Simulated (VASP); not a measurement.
# Fe (P4/nmm) in VASP: single point with PBE

Aim: the single point of Fe with PBE.

Program: VASP 6.6.1. These are calculated values, not measurements. Logs are shortened: lines on timing, memory, paths and dates and some standing lists are left out, and cuts for length are marked.

### Step 1. The cell of the first run

It takes space group P4/nmm (No. 129, tetragonal). Conventional cell: a = 2.883 Å, b = 2.883 Å, c = 2.883 Å, α = 90.00°, β = 90.00°, γ = 90.00°. Within 3.3 Å of Fe (site symmetry 4mm) lie 14 Fe at 2.46 to 2.88 Å.

### Step 2. Single point, PBE, non-collinear spin, typed start

Contents of INCAR:

```
SYSTEM = Fe
  PREC = Accurate
  ENCUT = 600
  EDIFF = 1E-6
  ISMEAR = -1
  SIGMA = 0.27211386245988
  LREAL = .FALSE.
  LASPH = .TRUE.
  NELM = 200
  ALGO = Normal
  ISIF = 2
  LWAVE = .FALSE.
  LCHARG = .FALSE.
  LNONCOLLINEAR = .TRUE.
  MAGMOM = 0 0 2 0.894 0 1.789
  LORBIT = 11
  LMAXMIX = 4
  GGA = PE
  NBANDS = 28
  GGA_COMPAT = .FALSE.
```

Contents of KPOINTS:

```
regular mesh
0
G
  2 2 2
  0 0 0
```

Contents of POSCAR:

```
Fe
1.0
    2.8831960000      0.0000000000      0.0000000000
    0.0000000000      2.8831960000      0.0000000000
    0.0000000000      0.0000000000      2.8831960000
Fe
2
Direct
    0.0000000000      0.0000000000      0.0000000000
    0.5200000000      0.5000000000      0.5000000000
```

Potentials or basis: VASP PAW PBE potentials, release 64 (Fe).

Command:

```
$ cat potpaw_PBE.64/Fe/POTCAR > POTCAR
$ mpirun -np 1 vasp_ncl > vasp.out
```

OUTCAR:

```text
SYSTEM = Fe
   PREC = Accurate
   ENCUT = 600
   EDIFF = 1E-6
   ISMEAR = -1
   LREAL = .FALSE.
   LASPH = .TRUE.
   NELM = 200
   ISIF = 2
   LNONCOLLINEAR = .TRUE.
   LORBIT = 11
   GGA = PE

 ion  position               nearest neighbor table
   1  0.000  0.000  0.000-   2 2.46   2 2.46   2 2.46   2 2.46   2 2.53   2 2.53   2 2.53   2 2.53

   2  0.520  0.500  0.500-   1 2.46   1 2.46   1 2.46   1 2.46   1 2.53   1 2.53   1 2.53   1 2.53

  LATTYP: Found a simple cubic cell.
 ALAT       =     2.8831960000

  Lattice vectors:

 A1 = (   2.8831960000,   0.0000000000,   0.0000000000)
 A2 = (   0.0000000000,   2.8831960000,   0.0000000000)
 A3 = (   0.0000000000,   0.0000000000,   2.8831960000)

Analysis of symmetry for initial positions (statically):
=====================================================================
 Subroutine PRICEL returns:
 Original cell was already a primitive cell.

 Routine SETGRP: Setting up the symmetry group for a
 simple cubic supercell.

 Subroutine GETGRP returns: Found 16 space group operations
 (whereof  8 operations were pure point group operations)
 out of a pool of 48 trial point group operations.

The static configuration has the point symmetry C_4v.
 The point group associated with its full space group is D_4h.

Analysis of symmetry for dynamics (positions and initial velocities):
=====================================================================
 Subroutine PRICEL returns:
 Original cell was already a primitive cell.

 Routine SETGRP: Setting up the symmetry group for a
 simple cubic supercell.

 Subroutine GETGRP returns: Found 16 space group operations
 (whereof  8 operations were pure point group operations)
 out of a pool of 48 trial point group operations.

The dynamic configuration has the point symmetry C_4v.
 The point group associated with its full space group is D_4h.

Analysis of structural, dynamic, and magnetic symmetry:
=====================================================================
 Subroutine PRICEL returns:
 Original cell was already a primitive cell.

 Routine SETGRP: Setting up the symmetry group for a
 simple cubic supercell.

 Subroutine GETGRP returns: Found  1 space group operations
 (whereof  1 operations were pure point group operations)
 out of a pool of 48 trial point group operations.

The overall configuration has the point symmetry C_1 .

 Subroutine INISYM returns: Found  1 space group operations
 (whereof  1 operations are pure point group operations),
 and found     1 'primitive' translations

----------------------------------------------------------------------------------------

                                     Primitive cell

  volume of cell :      23.9675

  direct lattice vectors                    reciprocal lattice vectors
     2.883196000  0.000000000  0.000000000     0.346837329  0.000000000  0.000000000
     0.000000000  2.883196000  0.000000000     0.000000000  0.346837329  0.000000000
     0.000000000  0.000000000  2.883196000     0.000000000  0.000000000  0.346837329

  length of vectors
     2.883196000  2.883196000  2.883196000     0.346837329  0.346837329  0.346837329

  position of ions in fractional coordinates (direct lattice)
     0.000000000  0.000000000  0.000000000
     0.520000000  0.500000000  0.500000000

  ion indices of the primitive-cell ions
   primitive index   ion index
                 1           1
                 2           2

----------------------------------------------------------------------------------------

 KPOINTS: regular mesh

Automatic generation of k-mesh.
 Grid dimensions read from file:
 generate k-points for:    2    2    2

 Generating k-lattice:

  Cartesian coordinates                     Fractional coordinates (reciprocal lattice)
     0.173418665  0.000000000  0.000000000     0.500000000  0.000000000  0.000000000
     0.000000000  0.173418665  0.000000000     0.000000000  0.500000000  0.000000000
     0.000000000  0.000000000  0.173418665     0.000000000  0.000000000  0.500000000

  Length of vectors
     0.173418665  0.173418665  0.173418665

  Shift w.r.t. Gamma in fractional coordinates (k-lattice)
     0.000000000  0.000000000  0.000000000

 Subroutine IBZKPT returns following result:
 ===========================================

 Found      8 irreducible k-points:

 Following reciprocal coordinates:
            Coordinates               Weight
  0.000000  0.000000  0.000000      1.000000
  0.500000  0.000000  0.000000      1.000000
  0.000000  0.500000  0.000000      1.000000
  0.000000  0.000000  0.500000      1.000000
  0.500000  0.500000  0.000000      1.000000
  0.000000  0.500000  0.500000      1.000000
  0.500000  0.000000  0.500000      1.000000
  0.500000  0.500000  0.500000      1.000000
   k-points           NKPTS =      8   k-points in BZ     NKDIM =      8   number of bands    NBANDS=     28
   number of dos      NEDOS =    301   number of ions     NIONS =      2
   total plane-waves  NPLWV =  13824
   dimension x,y,z NGX =    24 NGY =   24 NGZ =   24
   dimension x,y,z NGXF=    48 NGYF=   48 NGZF=   48
   ions per type =               2
   NGX,Y,Z   is equivalent  to a cutoff of  13.84, 13.84, 13.84 a.u.
   NGXF,Y,Z  is equivalent  to a cutoff of  27.68, 27.68, 27.68 a.u.
 SYSTEM =  Fe
   PREC   = accura    normal or accurate (medium, high low for compatibility)
   ISTART =      0    job   : 0-new  1-cont  2-samecut
   ICHARG =      2    charge: 1-file 2-atom 10-const
   ISPIN  =      1    spin polarized calculation?
   LNONCOLLINEAR =      T non collinear calculations
   LSORBIT =      F    spin-orbit coupling
   LASPH  =      T    aspherical Exc in radial PAW
   ENCUT  =  600.0 eV  44.10 Ry    6.64 a.u.   5.76  5.76  5.76*2*pi/ulx,y,z
   NELM   =    200;   NELMIN=  2; NELMDL= -5     # of ELM steps
   EDIFF  = 0.1E-05   stopping-criterion for ELM
   LREAL  =      F    real-space projection
   EDIFFG = 0.1E-04   stopping-criterion for IOM
   NSW    =      0    number of steps for IOM
   IBRION =     -1    ionic relax: 0-MD 1-quasi-New 2-CG
   NFREE  =      0    steps in history (QN), initial steepest desc. (CG)
   ISIF   =      2    stress and relaxation
   ISYM   =      2    0-nonsym 1-usesym 2-fastsym
   POTIM  = 0.5000    time-step for ionic-motion
   TEBEG  =    0.0;   TEEND  =   0.0 temperature during run
   PSTRESS=    0.0 pullay stress
   NELECT =      16.0000    total number of electrons
   NUPDOWN=      -1.0000    fix difference up-down
   EMIN   =  10.00;   EMAX   =-10.00  energy-range for DOS
   EFERMI =   0.00;   METHOD = LEGACY
   ISMEAR =    -1;   SIGMA  =   0.27  broadening in eV -4-tet -1-fermi 0-gaus
   EFERMI_NEDOS =   21; number of points for ismear=-14 and -15
   IALGO  =     38    algorithm
   IMIX   =      4    mixing-type and parameters
     AMIX     =   0.40;   BMIX     =  1.00
     AMIX_MAG =   1.60;   BMIX_MAG =  1.00
  volume/ion in A,a.u.               =      11.98        80.87
  Fermi-wavevector in a.u.,A,eV,Ry     =   1.430784  2.703789 27.853059  2.047142
  Thomas-Fermi vector in A             =   2.550591
   LORBIT       =     11    0 simple, 1 ext, 2 COOP (PROOUT), +10 PAW based schemes
   GGA     = PE    functional components
   LHFCALC =     F    Hartree Fock is set to
   AEXX    =    0.0000 exact exchange contribution
   IVDW    =     0    specifies the selected vdW correction
   LEPSILON=     F    determine dielectric tensor
   LRPA    =     F    only Hartree local field effects (RPA)
  energy-cutoff  :      600.00
  volume of cell :       23.97
 maximum number of plane-waves:      1680
 NGX is ok and might be reduce to    24

 number of electron      15.9999984 magnetization       1.0762475     -0.0204946      4.5619341

 number of electron      15.9999984 magnetization       1.2614961      0.0127662      5.3456134

 Free energy of the ion-electron system (eV)
  ---------------------------------------------------
  ext. energy  EPLUGINS =         0.00000000
  ---------------------------------------------------
  free energy    TOTEN  =       -15.00548528 eV

  energy without entropy =      -14.02344193  energy(sigma->0) =      -14.51446360

 E-fermi :   5.7436     XC(G=0): -12.7915

 val. band max:        5.7341578817   @ k =   0.5000   0.0000   0.0000
 cond. band min:       5.7509330928   @ k =   0.5000   0.0000   0.0000
 fundamental gap:      0.0167752111
 Fermi energy:         5.7435889378

 k-point     1 :       0.0000    0.0000    0.0000
  band No.  band energies     occupation
      1      -3.1209      1.00000
      2      -2.3410      1.00000
      3       0.7242      1.00000
      4       0.7357      1.00000
      5       2.8750      0.99997
      6       2.8815      0.99997
[... 20 lines left out ...]
     27      15.4625      0.00000
     28      15.4999      0.00000

 k-point     2 :       0.5000    0.0000    0.0000
  band No.  band energies     occupation
      1       0.6139      1.00000
      2       0.6804      1.00000
      3       1.7025      1.00000
      4       1.7960      1.00000
      5       2.3261      1.00000
      6       2.6733      0.99999
[... 20 lines left out ...]
     27      21.6187      0.00000
     28      21.6187      0.00000

 k-point     3 :       0.0000    0.5000    0.0000
  band No.  band energies     occupation
      1       0.6486      1.00000
      2       0.6487      1.00000
      3       1.7515      1.00000
      4       1.7516      1.00000
      5       2.4691      0.99999
      6       2.4691      0.99999
[... 20 lines left out ...]
     27      21.4967      0.00000
     28      21.4967      0.00000

 k-point     4 :       0.0000    0.0000    0.5000
  band No.  band energies     occupation
      1       0.6486      1.00000
      2       0.6487      1.00000
      3       1.7515      1.00000
      4       1.7515      1.00000
      5       2.4691      0.99999
      6       2.4691      0.99999
[... 20 lines left out ...]
     27      21.4967      0.00000
     28      21.4967      0.00000

 k-point     5 :       0.5000    0.5000    0.0000
  band No.  band energies     occupation
      1       0.5669      1.00000
      2       0.5669      1.00000
      3       2.1019      1.00000
      4       2.1019      1.00000
      5       2.2616      1.00000
      6       2.2616      1.00000
[... 20 lines left out ...]
     27      13.8859      0.00000
     28      13.8859      0.00000

 k-point     6 :       0.0000    0.5000    0.5000
  band No.  band energies     occupation
      1       0.5789      1.00000
      2       0.5789      1.00000
      3       2.1067      1.00000
      4       2.1067      1.00000
      5       2.2617      1.00000
      6       2.2618      1.00000
[... 20 lines left out ...]
     27      13.8896      0.00000
     28      13.8896      0.00000

 k-point     7 :       0.5000    0.0000    0.5000
  band No.  band energies     occupation
      1       0.5669      1.00000
      2       0.5669      1.00000
      3       2.1019      1.00000
      4       2.1019      1.00000
      5       2.2616      1.00000
      6       2.2617      1.00000
[... 20 lines left out ...]
     27      13.8859      0.00000
     28      13.8859      0.00000

 k-point     8 :       0.5000    0.5000    0.5000
  band No.  band energies     occupation
      1       2.1600      1.00000
      2       2.1600      1.00000
      3       2.1965      1.00000
      4       2.1966      1.00000
      5       2.2129      1.00000
      6       2.2129      1.00000
[... 20 lines left out ...]
     27      14.5696      0.00000
     28      14.5696      0.00000

------------------------ aborting loop because EDIFF is reached ----------------------------------------

  FORCE on cell =-STRESS in cart. coord.  units (eV):
  Direction    XX          YY          ZZ          XY          YZ          ZX
  --------------------------------------------------------------------------------------
  -------------------------------------------------------------------------------------
  Total        1.7585781      1.8831821      1.8830284      0.0000088     -0.0000006      0.0000017
  in kB      117.5573404    125.8868620    125.8765835      0.0005856     -0.0000416      0.0001149
  external PRESSURE =     123.1069286 kB  Pullay stress =       0.0000000 kB

 VOLUME and BASIS-vectors are now :
 -----------------------------------------------------------------------------
  energy-cutoff  :      600.00
  volume of cell :       23.97
      direct lattice vectors                 reciprocal lattice vectors
     2.883196000  0.000000000  0.000000000     0.346837329  0.000000000  0.000000000
     0.000000000  2.883196000  0.000000000     0.000000000  0.346837329  0.000000000
     0.000000000  0.000000000  2.883196000     0.000000000  0.000000000  0.346837329

 POSITION                                       TOTAL-FORCE (eV/Angst)
 -----------------------------------------------------------------------------------
      0.00000      0.00000      0.00000         0.090309     -0.000002      0.000001
      1.49926      1.44160      1.44160        -0.090309      0.000002     -0.000001
 -----------------------------------------------------------------------------------
    total drift:                               -0.000107      0.000002      0.000001

  FREE ENERGIE OF THE ION-ELECTRON SYSTEM (eV)
  ---------------------------------------------------
  free  energy   TOTEN  =       -15.0054852803 eV

  energy  without entropy=      -14.0234419277  energy(sigma->0) =      -14.51446360

 total charge

# of ion       s       p       d       tot
------------------------------------------
    1        0.469   0.505   6.206   7.181
    2        0.469   0.505   6.206   7.181
--------------------------------------------------
tot          0.939   1.011  12.412  14.362

 magnetization (x)

# of ion       s       p       d       tot
------------------------------------------
    1       -0.002   0.029   0.247   0.274
    2        0.008   0.036   0.892   0.935
--------------------------------------------------
tot          0.006   0.065   1.139   1.210

 magnetization (y)

# of ion       s       p       d       tot
------------------------------------------
    1        0.000   0.000   0.005   0.006
    2        0.000   0.000   0.006   0.007
--------------------------------------------------
tot          0.000   0.001   0.012   0.012

 magnetization (z)

# of ion       s       p       d       tot
------------------------------------------
    1        0.013   0.139   2.489   2.641
    2        0.011   0.138   2.337   2.485
--------------------------------------------------
tot          0.023   0.277   4.826   5.127
```

Run time: 72 s. Hardware: 1 thread of Intel Xeon 8481C, shared host; peak memory 0.19 GiB.

Results:

* Free energy: -15.0055 eV
* Pressure: 12.3 GPa
* Largest force: 0.090 eV/Å
* Band gap on the k mesh: zero (bands 16 and 17 overlap by 0.13 eV)
* Net moment: 5.49 μB per cell
* Valence electrons inside the program's atomic spheres: Fe 7.18

Forces in eV/Å, atoms in the order of the input:
```
Fe   0.090  0.000  0.000
Fe  -0.090  0.000  0.000
```

Levels at points of the mesh, in eV from the Fermi level:
| k point | band 13 | band 14 | band 15 | band 16 | band 17 | band 18 | band 19 | band 20 |
| --- | --- | --- | --- | --- | --- | --- | --- | --- |
| (0.00, 0.00, 0.00) | -0.51 | -0.51 | -0.19 | -0.19 | -0.19 | 1.50 | 1.53 | 2.15 |
| (0.50, 0.00, 0.00) | -0.93 | -0.51 | -0.45 | -0.17 | -0.01 | -0.01 | 0.01 | 0.01 |
| (0.00, 0.50, 0.00) | -0.78 | -0.78 | -0.31 | -0.31 | -0.04 | -0.04 | 0.06 | 0.06 |
| (0.00, 0.00, 0.50) | -0.78 | -0.78 | -0.31 | -0.31 | -0.04 | -0.04 | 0.06 | 0.06 |
| (0.50, 0.50, 0.00) | -0.20 | -0.20 | -0.06 | -0.06 | 0.51 | 0.51 | 1.42 | 1.42 |
| (0.00, 0.50, 0.50) | -0.22 | -0.22 | -0.08 | -0.08 | 0.53 | 0.53 | 1.38 | 1.38 |
| (0.50, 0.00, 0.50) | -0.20 | -0.20 | -0.06 | -0.06 | 0.51 | 0.51 | 1.42 | 1.42 |
| (0.50, 0.50, 0.50) | -1.23 | -1.23 | -1.23 | -1.23 | 1.81 | 1.81 | 1.82 | 1.82 |

Moments on the atoms (μB; x, y, z):
```
Fe  0.27 0.01 2.64
Fe  0.94 0.01 2.48
```

Caveat: the k points lie up to 1.09 Å⁻¹ apart, too coarse for converged energies, forces and pressures; so wide a smearing shifts energies and pressures.
